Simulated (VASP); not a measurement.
Write the native input for VASP 6.6.1 that does the following.

```yaml
Task: single point
Functional: PBE
Potentials_or_basis: VASP PAW PBE potentials, release 64 (Te, O)
Cutoff: 600 eV
k_mesh: 6 × 6 × 6
Occupations: gaussian, width 0.2 eV
Spin: no spin polarisation
Dipole_correction: no
Further_INCAR_settings: ALGO = Normal; EDIFF = 1e-06; NBANDS = 13
```

The structure of TeO lies in POSCAR:

```
TeO
1.0
    3.1361273679      0.0000000000      0.0000000000
    0.0000000000      3.1361273679      0.0000000000
    0.0000000000      0.0000000000      3.1361273679
Te O
1 1
Direct
    0.5000000000      0.5000000000      0.5000000000
    0.0000000000      0.0000000000      0.0000000000
```

The cell was generated, and may not be a known phase.

The input as run:

INCAR

```
PREC = Accurate ; ENCUT = 600
EDIFF = 1E-6 ; ISMEAR = 0
SIGMA = 0.2 ; LREAL = F
LASPH = T ; NELM = 120
ALGO = Normal ; ISIF = 2
LWAVE = F ; LCHARG = F
GGA = PE ; NBANDS = 13
GGA_COMPAT = F
```

KPOINTS

```
Automatic mesh
0
Gamma
  6 6 6
```

Potentials or basis: VASP PAW PBE potentials, release 64 (Te, O).

The run is started by

```bash
$ cat potpaw_PBE.64/Te/POTCAR potpaw_PBE.64/O/POTCAR > POTCAR
$ mpirun -np 1 vasp_std > vasp.out
```

It gave:

```json
{"Pressure": "-0.9 GPa", "Band gap on the k mesh": "zero (bands 6 and 7 overlap by 7.12 eV)"}
```

Caveat: spin-orbit coupling is left out, which moves the levels of the heavy elements.

It took 15 s on 1 thread of Intel Xeon 8481C (shared host), peak memory 0.15 GiB.
